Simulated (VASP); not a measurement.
# BeZn4O (P6/mmm) in VASP: further runs, part 2 of 2

VASP 6.6.1. The steps go on from the part before.

### 4 Single point, PBE, collinear spin, ferromagnetic start

INCAR

```
ALGO = Normal
EDIFF = 1E-6
ENCUT = 600
GGA = PE
GGA_COMPAT = F
ISIF = 2
ISMEAR = 0
ISPIN = 2
LASPH = T
LCHARG = F
LORBIT = 11
LREAL = F
LWAVE = F
MAGMOM = 0 0 0 0 0 1
NBANDS = 41
NELM = 200
PREC = Accurate
SIGMA = 0.1
```

KPOINTS

```
k-points
0
Gamma
  6 6 4
```

POSCAR

```
BeZn4O
1.0
    4.2066230205      0.0000000000      0.0000000000
   -2.1033115102      3.6430423999      0.0000000000
    0.0000000000      0.0000000000      5.4837475250
Be Zn O
1 4 1
Direct
    0.0000000000      0.0000000000      0.0000000000
    0.3333333333      0.6666666667      0.0000000000
    0.6666666667      0.3333333333      0.0000000000
    0.3333333333      0.6666666667      0.5000000000
    0.6666666667      0.3333333333      0.5000000000
    0.0000000000      0.0000000000      0.5000000000
```

Potentials or basis: VASP PAW PBE potentials, release 64 (Be, Zn, O).

Run with:

```sh
$ cat potpaw_PBE.64/Be/POTCAR potpaw_PBE.64/Zn/POTCAR potpaw_PBE.64/O/POTCAR > POTCAR
$ mpirun -np 1 vasp_std > vasp.out
```

OUTCAR:

```text
EDIFF = 1E-6
   ENCUT = 600
   GGA = PE
   ISIF = 2
   ISMEAR = 0
   ISPIN = 2
   LASPH = T
   LORBIT = 11
   LREAL = F
   NELM = 200
   PREC = Accurate

 ion  position               nearest neighbor table
   1  0.000  0.000  0.000-   2 2.43   3 2.43   2 2.43   3 2.43   3 2.43   2 2.43
   2  0.333  0.667  0.000-   1 2.43   3 2.43   3 2.43   1 2.43   1 2.43   3 2.43   4 2.74   4 2.74

   3  0.667  0.333  0.000-   1 2.43   2 2.43   2 2.43   1 2.43   1 2.43   2 2.43   5 2.74   5 2.74

   4  0.333  0.667  0.500-   6 2.43   5 2.43   5 2.43   6 2.43   6 2.43   5 2.43   2 2.74   2 2.74

   5  0.667  0.333  0.500-   6 2.43   4 2.43   4 2.43   6 2.43   6 2.43   4 2.43   3 2.74   3 2.74

   6  0.000  0.000  0.500-   4 2.43   5 2.43   4 2.43   5 2.43   5 2.43   4 2.43

  LATTYP: Found a hexagonal cell.
 ALAT       =     4.2066230205
 C/A-ratio  =     1.3035985155

  Lattice vectors:

 A1 = (   4.2066230205,   0.0000000000,   0.0000000000)
 A2 = (  -2.1033115102,   3.6430423999,   0.0000000000)
 A3 = (   0.0000000000,   0.0000000000,   5.4837475250)

Analysis of symmetry for initial positions (statically):
=====================================================================
 Subroutine PRICEL returns:
 Original cell was already a primitive cell.

 Routine SETGRP: Setting up the symmetry group for a
 hexagonal supercell.

 Subroutine GETGRP returns: Found 24 space group operations
 (whereof 24 operations were pure point group operations)
 out of a pool of 24 trial point group operations.

The static configuration has the point symmetry D_6h.

Analysis of symmetry for dynamics (positions and initial velocities):
=====================================================================
 Subroutine PRICEL returns:
 Original cell was already a primitive cell.

 Routine SETGRP: Setting up the symmetry group for a
 hexagonal supercell.

 Subroutine GETGRP returns: Found 24 space group operations
[... 177 lines left out ...]
 Fermi energy:         2.5993057142

 spin component 1

 k-point     1 :       0.0000    0.0000    0.0000
  band No.  band energies     occupation
      1     -15.0778      1.00000
      2      -6.2494      1.00000
      3      -5.4399      1.00000
      4      -5.2184      1.00000
      5      -5.2184      1.00000
      6      -5.1862      1.00000
[... 892 lines left out ...]
     39      12.7752      0.00000
     40      12.7752      0.00000
 Fermi energy:         2.5993057142

 spin component 2

 k-point     1 :       0.0000    0.0000    0.0000
  band No.  band energies     occupation
      1     -15.0777      1.00000
      2      -6.2494      1.00000
      3      -5.4399      1.00000
      4      -5.2184      1.00000
      5      -5.2184      1.00000
      6      -5.1862      1.00000
[... 892 lines left out ...]
     39      12.7751      0.00000
     40      12.7751      0.00000
 [bands above 40 left out]

------------------------ aborting loop because EDIFF is reached ----------------------------------------

  FORCE on cell =-STRESS in cart. coord.  units (eV):
  Direction    XX          YY          ZZ          XY          YZ          ZX
  --------------------------------------------------------------------------------------
  -------------------------------------------------------------------------------------
  Total        0.2250207      0.2250207      0.1453692      0.0000000      0.0000000      0.0000000
  in kB        4.2900047      4.2900047      2.7714536      0.0000000      0.0000000      0.0000000
  external PRESSURE =       3.7838210 kB  Pullay stress =       0.0000000 kB

 VOLUME and BASIS-vectors are now :
 -----------------------------------------------------------------------------
  energy-cutoff  :      600.00
  volume of cell :       84.04
      direct lattice vectors                 reciprocal lattice vectors
     4.206623021  0.000000000  0.000000000     0.237720375  0.137247922  0.000000000
    -2.103311510  3.643042400  0.000000000     0.000000000  0.274495844  0.000000000
     0.000000000  0.000000000  5.483747525     0.000000000  0.000000000  0.182357046

 POSITION                                       TOTAL-FORCE (eV/Angst)
 -----------------------------------------------------------------------------------
      0.00000      0.00000      0.00000        -0.000000      0.000000      0.000000
     -0.00000      2.42869      0.00000         0.000000      0.000000      0.000000
      2.10331      1.21435      0.00000        -0.000000      0.000000     -0.000000
     -0.00000      2.42869      2.74187        -0.000000      0.000000     -0.000000
      2.10331      1.21435      2.74187         0.000000      0.000000      0.000000
      0.00000      0.00000      2.74187        -0.000000      0.000000      0.000000
 -----------------------------------------------------------------------------------
    total drift:                                0.000000      0.000000      0.000000

  FREE ENERGIE OF THE ION-ELECTRON SYSTEM (eV)
  ---------------------------------------------------
  free  energy   TOTEN  =       -12.1259573466 eV

  energy  without entropy=      -12.1170580564  energy(sigma->0) =      -12.12150770

 total charge

# of ion       s       p       d       tot
------------------------------------------
    1        0.403   0.450   0.000   0.853
    2        0.655   0.563   9.689  10.907
    3        0.655   0.563   9.689  10.907
    4        0.607   0.344   9.751  10.701
    5        0.607   0.344   9.751  10.701
    6        1.610   3.192   0.000   4.803
--------------------------------------------------
tot          4.536   5.457  38.880  48.873

 magnetization (x)

# of ion       s       p       d       tot
------------------------------------------
    1       -0.000   0.000   0.000   0.000
    2        0.000  -0.000   0.000   0.000
    3        0.000  -0.000   0.000   0.000
    4       -0.000  -0.000  -0.000  -0.000
    5       -0.000  -0.000  -0.000  -0.000
    6        0.000   0.000   0.000   0.000
--------------------------------------------------
tot         -0.000   0.000  -0.000   0.000
```

stdout:

```text
POSCAR found type information on POSCAR BeZnO
 POSCAR found :  3 types and       6 ions
 scaLAPACK will be used
 LDA part: xc-table for (Slater+PW92), standard interpolation
 POSCAR, INCAR and KPOINTS ok, starting setup
 FFT: planning ... GRIDC
 FFT: planning ... GRID_SOFT
 FFT: planning ... GRID
 WAVECAR not read
 entering main loop
```

Run time: 3.5 min. Hardware: 1 thread of Oxide Virtual Turin-like, shared host; peak memory 0.32 GiB.

What came out:

| Item | Value |
| --- | --- |
| Free energy | -12.1260 eV |
| Pressure | 0.4 GPa |
| Band gap on the k mesh | zero (filled and empty bands overlap) |
| Net moment | 0.00 μB per cell |
| Valence electrons inside the program's atomic spheres | Be 0.85; Zn 10.91, 10.70 (each value once); O 4.80 |

Stress tensor (GPa, compression positive):
```
0.43 0.00 0.00
0.00 0.43 0.00
0.00 0.00 0.28
```

Levels at points of the mesh, in eV from the Fermi level:
Spin up:
```tsv
k point	band 24	band 25	band 26	band 27	band 28	band 29	band 30	band 31	band 32	band 33
(0.00, 0.00, 0.00)	-3.01	-2.84	-2.84	-0.33	1.64	1.64	2.38	2.38	3.08	5.03
(0.50, 0.00, 0.00)	-4.21	-3.61	-2.90	-0.84	-0.76	-0.58	1.30	1.87	2.89	5.13
(0.00, 0.00, 0.50)	-2.82	-2.82	-2.29	2.09	2.25	2.25	2.80	2.80	3.08	3.08
(0.50, 0.00, 0.50)	-5.13	-4.03	-2.32	-1.96	-1.04	0.04	2.09	3.46	4.47	4.77
```
Spin down:
| k point | band 24 | band 25 | band 26 | band 27 | band 28 | band 29 | band 30 | band 31 | band 32 | band 33 |
| --- | --- | --- | --- | --- | --- | --- | --- | --- | --- | --- |
| (0.00, 0.00, 0.00) | -3.01 | -2.84 | -2.84 | -0.33 | 1.64 | 1.64 | 2.38 | 2.38 | 3.08 | 5.03 |
| (0.50, 0.00, 0.00) | -4.21 | -3.61 | -2.90 | -0.84 | -0.76 | -0.58 | 1.30 | 1.87 | 2.89 | 5.13 |
| (0.00, 0.00, 0.50) | -2.82 | -2.82 | -2.29 | 2.09 | 2.25 | 2.25 | 2.80 | 2.80 | 3.08 | 3.08 |
| (0.50, 0.00, 0.50) | -5.13 | -4.03 | -2.32 | -1.96 | -1.04 | 0.04 | 2.09 | 3.46 | 4.47 | 4.77 |

### 5 Overview

```csv
task,spin,cell,k mesh,gap on the mesh (eV),pressure (GPa),moment (μB)
relaxation of cell and atoms,off,"relaxed from a = 4.207, b = 4.207, c = 5.484 Å, angles 90.0, 90.0, 120.0°, 6 atoms",12 × 12 × 8,none,0.0,-
single point,"collinear, ferromagnetic start","a = 4.157, b = 4.157, c = 4.864 Å, angles 90.0, 90.0, 120.0°, 6 atoms",6 × 6 × 4,none,12.2,0.01
single point,"collinear, ferromagnetic start","a = 4.207, b = 4.207, c = 5.484 Å, angles 90.0, 90.0, 120.0°, 6 atoms",6 × 6 × 4,none,0.4,0.00
```

Alike in all rows: level PBE; potentials or basis VASP PAW PBE potentials, release 64 (Be, Zn, O); cutoff (eV) 600; smearing gaussian 0.1 eV.

Caveats: the stress differs along the axes, from 9 to 18 GPa (at least some runs).

Absolute energies hang on the potentials; compare differences alone.
